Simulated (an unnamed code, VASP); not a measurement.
# PbF2: VASP beside the unnamed code

```xyz
3
Lattice="-0.0434 2.9204 3.0228 2.9400 -0.0215 3.0009 2.9339 2.8924 -0.0153" Properties=species:S:1:pos:R:3 pbc="T T T"
Pb    0.0000    0.0000    0.0000
F     4.3729    4.3435    4.5062
F     1.4576    1.4478    1.5021
```

Alike in both runs: task single point; functional PBE; k mesh 4 × 4 × 4; occupations gaussian, width 0.1 eV; no spin polarisation.

```csv
,VASP,unnamed code
version,VASP 6.6.1,unnamed code
potentials or method,"VASP PAW PBE potentials, release 64 (Pb_d, F)","scalar-relativistic, plane waves, PAW"
plane-wave cutoff (eV),600,463
valence electrons in the cell,28,28
```

|  | VASP | unnamed code | unnamed code less VASP |
| --- | --- | --- | --- |
| gap on the k mesh at the Fermi level (eV) | 4.32 | 4.32 | +0.002 |
| least direct gap on the mesh (eV) | 4.52 | 4.52 | +0.001 |

The k mesh is coarse, so the values compare programs but aren't converged. Spin-orbit coupling is off throughout.

How long it took:

|  | VASP | unnamed code |
| --- | --- | --- |
| wall time | not given | 4.7 s |
| run on | 1 core | 1 thread |
| processor | Intel Xeon 8259CL | not recorded |
| launch command | `mpirun -np 1 vasp_std > vasp.out` | `dft run input.yaml --threads 1 --pin off --max-ram 1331MiB --backend cpu --events-out ev --progress --plain --runs-dir out` |

Each time is that of a single run on a shared host, so it is rough. A time includes anything else that the run computed. The unnamed code was a development build. These times show the scale of the cost.
